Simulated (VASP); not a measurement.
# Be2C (Fm-3m) in VASP: single point with PBEsol

Aim: the single point of Be2C with PBEsol.

Program: VASP 6.6.1. These are calculated values, not measurements. Logs are shortened: lines on timing, memory, paths and dates and some standing lists are left out, and cuts for length are marked.

### Step 1. The cell of the first run

Symmetry: Fm-3m, No. 225, cubic system. Conventional cell: a = 4.330 Å, b = 4.330 Å, c = 4.330 Å, α = 90.00°, β = 90.00°, γ = 90.00°. Within 2.5 Å of Be (site symmetry -43m) lie 4 C at 1.87 Å and 6 Be at 2.17 Å. C (site symmetry m-3m) has 8 Be at 1.87 Å within 2.5 Å.

### Step 2. Single point, PBEsol

Contents of INCAR:

```
  PREC = Accurate
  ENCUT = 600
  EDIFF = 1E-6
  ISMEAR = 0
  SIGMA = 0.01
  LREAL = F
  LASPH = T
  NELM = 120
  ALGO = Normal
  ISIF = 2
  LWAVE = F
  LCHARG = T
  GGA = PS
  LELF = T
  LVHAR = T
  NBANDS = 11
  GGA_COMPAT = F
```

Contents of KPOINTS:

```
Automatic mesh
0
Gamma
  8 8 8
```

Contents of POSCAR:

```
Be2C
1.0
    0.0000000000      2.1650000000      2.1650000000
    2.1650000000      0.0000000000      2.1650000000
    2.1650000000      2.1650000000      0.0000000000
Be C
2 1
Direct
    0.2500000000      0.2500000000      0.2500000000
    0.7500000000      0.7500000000      0.7500000000
    0.0000000000      0.0000000000      0.0000000000
```

Potentials or basis: VASP PAW PBE potentials, release 64 (Be, C).

Command:

```console
> cat potpaw_PBE.64/Be/POTCAR potpaw_PBE.64/C/POTCAR > POTCAR
> mpirun -np 1 vasp_std > vasp.out
```

OUTCAR:

```text
PREC = Accurate
   ENCUT = 600
   EDIFF = 1E-6
   ISMEAR = 0
   LREAL = F
   LASPH = T
   NELM = 120
   ISIF = 2
   GGA = PS

 ion  position               nearest neighbor table
   1  0.250  0.250  0.250-   3 1.87   3 1.87   3 1.87   3 1.87   2 2.17   2 2.17   2 2.17   2 2.17
                             2 2.17   2 2.17
   2  0.750  0.750  0.750-   3 1.87   3 1.87   3 1.87   3 1.87   1 2.17   1 2.17   1 2.17   1 2.17
                             1 2.17   1 2.17
   3  0.000  0.000  0.000-   2 1.87   2 1.87   2 1.87   1 1.87   2 1.87   1 1.87   1 1.87   1 1.87

  LATTYP: Found a face centered cubic cell.
 ALAT       =     4.3300000000

  Lattice vectors:

 A1 = (   0.0000000000,   2.1650000000,   2.1650000000)
 A2 = (   2.1650000000,   0.0000000000,   2.1650000000)
 A3 = (   2.1650000000,   2.1650000000,   0.0000000000)

Analysis of symmetry for initial positions (statically):
=====================================================================
 Subroutine PRICEL returns:
 Original cell was already a primitive cell.

 Routine SETGRP: Setting up the symmetry group for a
 face centered cubic supercell.

 Subroutine GETGRP returns: Found 48 space group operations
 (whereof 48 operations were pure point group operations)
 out of a pool of 48 trial point group operations.

The static configuration has the point symmetry O_h .

Analysis of symmetry for dynamics (positions and initial velocities):
=====================================================================
 Subroutine PRICEL returns:
 Original cell was already a primitive cell.

 Routine SETGRP: Setting up the symmetry group for a
 face centered cubic supercell.

 Subroutine GETGRP returns: Found 48 space group operations
 (whereof 48 operations were pure point group operations)
 out of a pool of 48 trial point group operations.

The dynamic configuration has the point symmetry O_h .

 Subroutine INISYM returns: Found 48 space group operations
 (whereof 48 operations are pure point group operations),
 and found     1 'primitive' translations

----------------------------------------------------------------------------------------

                                     Primitive cell

  volume of cell :      20.2957

  direct lattice vectors                    reciprocal lattice vectors
     0.000000000  2.165000000  2.165000000    -0.230946882  0.230946882  0.230946882
     2.165000000  0.000000000  2.165000000     0.230946882 -0.230946882  0.230946882
     2.165000000  2.165000000  0.000000000     0.230946882  0.230946882 -0.230946882

  length of vectors
     3.061772363  3.061772363  3.061772363     0.400011734  0.400011734  0.400011734

  position of ions in fractional coordinates (direct lattice)
     0.250000000  0.250000000  0.250000000
     0.750000000  0.750000000  0.750000000
     0.000000000  0.000000000  0.000000000

  ion indices of the primitive-cell ions
   primitive index   ion index
                 1           1
                 2           2
                 3           3

----------------------------------------------------------------------------------------

 KPOINTS: Automatic mesh

Automatic generation of k-mesh.
 Grid dimensions read from file:
 generate k-points for:    8    8    8

 Generating k-lattice:

  Cartesian coordinates                     Fractional coordinates (reciprocal lattice)
    -0.028868360  0.028868360  0.028868360     0.125000000  0.000000000  0.000000000
     0.028868360 -0.028868360  0.028868360     0.000000000  0.125000000  0.000000000
     0.028868360  0.028868360 -0.028868360     0.000000000  0.000000000  0.125000000

  Length of vectors
     0.050001467  0.050001467  0.050001467

  Shift w.r.t. Gamma in fractional coordinates (k-lattice)
     0.000000000  0.000000000  0.000000000

 Subroutine IBZKPT returns following result:
 ===========================================

 Found     29 irreducible k-points:

 Following reciprocal coordinates:
            Coordinates               Weight
  0.000000  0.000000  0.000000      1.000000
  0.125000  0.000000  0.000000      8.000000
  0.250000  0.000000  0.000000      8.000000
  0.375000  0.000000  0.000000      8.000000
  0.500000  0.000000  0.000000      4.000000
  0.125000  0.125000  0.000000      6.000000
[... 16 lines left out ...]
  0.500000  0.250000  0.125000     48.000000
 -0.375000  0.250000  0.125000     24.000000
 [... further k-points ...]
   k-points           NKPTS =     29   k-points in BZ     NKDIM =     29   number of bands    NBANDS=     11
   number of dos      NEDOS =    301   number of ions     NIONS =      3
   total plane-waves  NPLWV =  13824
   dimension x,y,z NGX =    24 NGY =   24 NGZ =   24
   dimension x,y,z NGXF=    48 NGYF=   48 NGZF=   48
   ions per type =               2   1
   NGX,Y,Z   is equivalent  to a cutoff of  13.03, 13.03, 13.03 a.u.
   NGXF,Y,Z  is equivalent  to a cutoff of  26.06, 26.06, 26.06 a.u.
 SYSTEM =  unknown system
   PREC   = accura    normal or accurate (medium, high low for compatibility)
   ISTART =      0    job   : 0-new  1-cont  2-samecut
   ICHARG =      2    charge: 1-file 2-atom 10-const
   ISPIN  =      1    spin polarized calculation?
   LNONCOLLINEAR =      F non collinear calculations
   LSORBIT =      F    spin-orbit coupling
   LASPH  =      T    aspherical Exc in radial PAW
   ENCUT  =  600.0 eV  44.10 Ry    6.64 a.u.   6.12  6.12  6.12*2*pi/ulx,y,z
   NELM   =    120;   NELMIN=  2; NELMDL= -5     # of ELM steps
   EDIFF  = 0.1E-05   stopping-criterion for ELM
   LREAL  =      F    real-space projection
   EDIFFG = 0.1E-04   stopping-criterion for IOM
   NSW    =      0    number of steps for IOM
   IBRION =     -1    ionic relax: 0-MD 1-quasi-New 2-CG
   NFREE  =      0    steps in history (QN), initial steepest desc. (CG)
   ISIF   =      2    stress and relaxation
   ISYM   =      2    0-nonsym 1-usesym 2-fastsym
   POTIM  = 0.5000    time-step for ionic-motion
   TEBEG  =    0.0;   TEEND  =   0.0 temperature during run
   PSTRESS=    0.0 pullay stress
   NELECT =       8.0000    total number of electrons
   NUPDOWN=      -1.0000    fix difference up-down
   EMIN   =  10.00;   EMAX   =-10.00  energy-range for DOS
   EFERMI =   0.00;   METHOD = LEGACY
   ISMEAR =     0;   SIGMA  =   0.01  broadening in eV -4-tet -1-fermi 0-gaus
   EFERMI_NEDOS =   21; number of points for ismear=-14 and -15
   IALGO  =     38    algorithm
   IMIX   =      4    mixing-type and parameters
     AMIX     =   0.40;   BMIX     =  1.00
     AMIX_MAG =   1.60;   BMIX_MAG =  1.00
  volume/ion in A,a.u.               =       6.77        45.65
  Fermi-wavevector in a.u.,A,eV,Ry     =   1.200338  2.268310 19.603432  1.440812
  Thomas-Fermi vector in A             =   2.336177
   LORBIT       =      0    0 simple, 1 ext, 2 COOP (PROOUT), +10 PAW based schemes
   GGA     = PS    functional components
   LHFCALC =     F    Hartree Fock is set to
   AEXX    =    0.0000 exact exchange contribution
   IVDW    =     0    specifies the selected vdW correction
   LEPSILON=     F    determine dielectric tensor
   LRPA    =     F    only Hartree local field effects (RPA)
 non-spin polarized calculation
 Gauss-broadening in eV      SIGMA  =   0.01
  energy-cutoff  :      600.00
  volume of cell :       20.30
 maximum number of plane-waves:       700
   NGX = 13   NGY = 13   NGZ = 13

 number of electron       8.0000000 magnetization

 Free energy of the ion-electron system (eV)
  ---------------------------------------------------
  ext. energy  EPLUGINS =         0.00000000
  ---------------------------------------------------
  free energy    TOTEN  =       -18.41124726 eV

  energy without entropy =      -18.41124726  energy(sigma->0) =      -18.41124726

 E-fermi :   7.7587     XC(G=0): -11.5113

 val. band max:        7.6881075406   @ k =   0.0000   0.0000   0.0000
 cond. band min:       8.7476587741   @ k =   0.5000   0.5000   0.0000
 fundamental gap:      1.0595512335
 Fermi energy:         7.7587341812

 k-point     1 :       0.0000    0.0000    0.0000
  band No.  band energies     occupation
      1      -7.3425      2.00000
      2       7.6881      2.00000
      3       7.6881      2.00000
      4       7.6881      2.00000
      5      11.7726      0.00000
      6      11.7726      0.00000
      7      11.7726      0.00000
      8      14.3884      0.00000
      9      20.7677      0.00000
     10      20.7677      0.00000
     11      20.7677      0.00000

 k-point     2 :       0.1250    0.0000    0.0000
  band No.  band energies     occupation
      1      -7.0932      2.00000
      2       5.7973      2.00000
      3       7.2407      2.00000
      4       7.2407      2.00000
      5      12.4184      0.00000
      6      12.4184      0.00000
      7      12.8795      0.00000
      8      14.9755      0.00000
      9      19.4020      0.00000
     10      19.4020      0.00000
     11      21.3753      0.00000

 k-point     3 :       0.2500    0.0000    0.0000
  band No.  band energies     occupation
      1      -6.3620      2.00000
      2       2.8379      2.00000
      3       6.5152      2.00000
      4       6.5152      2.00000
      5      13.1253      0.00000
      6      13.1253      0.00000
      7      13.8397      0.00000
      8      16.2279      0.00000
      9      18.9105      0.00000
     10      18.9105      0.00000
     11      22.9011      0.00000
[... 267 lines left out ...]
 k-point    23 :       0.5000    0.2500    0.1250
  band No.  band energies     occupation
      1      -4.7067      2.00000
      2       0.7260      2.00000
      3       3.4836      2.00000
      4       4.8256      2.00000
      5      12.8173      0.00000
      6      14.4446      0.00000
      7      15.7715      0.00000
      8      17.4641      0.00000
      9      19.8392      0.00000
     10      22.5036      0.00000
     11      24.8868      0.00000

 k-point    24 :      -0.3750    0.2500    0.1250
  band No.  band energies     occupation
      1      -4.0024      2.00000
      2      -0.3929      2.00000
      3       3.5578      2.00000
      4       4.2783      2.00000
      5      12.7720      0.00000
      6      14.2379      0.00000
      7      17.4379      0.00000
      8      18.2560      0.00000
      9      19.7429      0.00000
     10      21.3319      0.00000
     11      25.0387      0.00000

 [... further k-points ...]

------------------------ aborting loop because EDIFF is reached ----------------------------------------

  FORCE on cell =-STRESS in cart. coord.  units (eV):
  Direction    XX          YY          ZZ          XY          YZ          ZX
  --------------------------------------------------------------------------------------
  -------------------------------------------------------------------------------------
  Total       -0.2723188     -0.2723188     -0.2723188      0.0000000     -0.0000000     -0.0000000
  in kB      -21.4973260    -21.4973260    -21.4973260      0.0000000     -0.0000000     -0.0000000
  external PRESSURE =     -21.4973260 kB  Pullay stress =       0.0000000 kB

 VOLUME and BASIS-vectors are now :
 -----------------------------------------------------------------------------
  energy-cutoff  :      600.00
  volume of cell :       20.30
      direct lattice vectors                 reciprocal lattice vectors
     0.000000000  2.165000000  2.165000000    -0.230946882  0.230946882  0.230946882
     2.165000000  0.000000000  2.165000000     0.230946882 -0.230946882  0.230946882
     2.165000000  2.165000000  0.000000000     0.230946882  0.230946882 -0.230946882

 POSITION                                       TOTAL-FORCE (eV/Angst)
 -----------------------------------------------------------------------------------
      1.08250      1.08250      1.08250        -0.000000     -0.000000     -0.000000
      3.24750      3.24750      3.24750        -0.000000      0.000000      0.000000
      0.00000      0.00000      0.00000         0.000000      0.000000      0.000000
 -----------------------------------------------------------------------------------
    total drift:                               -0.000000     -0.000000      0.000000

  FREE ENERGIE OF THE ION-ELECTRON SYSTEM (eV)
  ---------------------------------------------------
  free  energy   TOTEN  =       -18.4112472566 eV

  energy  without entropy=      -18.4112472566  energy(sigma->0) =      -18.41124726
```

Wall time 11 s (1 thread of Intel Xeon 8259CL, shared host); peak memory 0.13 GiB.

Results:

| Quantity | Value |
| --- | --- |
| Free energy | -18.4112 eV |
| Pressure | -2.1 GPa |
| Band gap on the k mesh | 1.06 eV (least direct gap 4.08 eV) |

Caveat: the PAW data sets were made with another functional, which shifts forces and pressure a little.
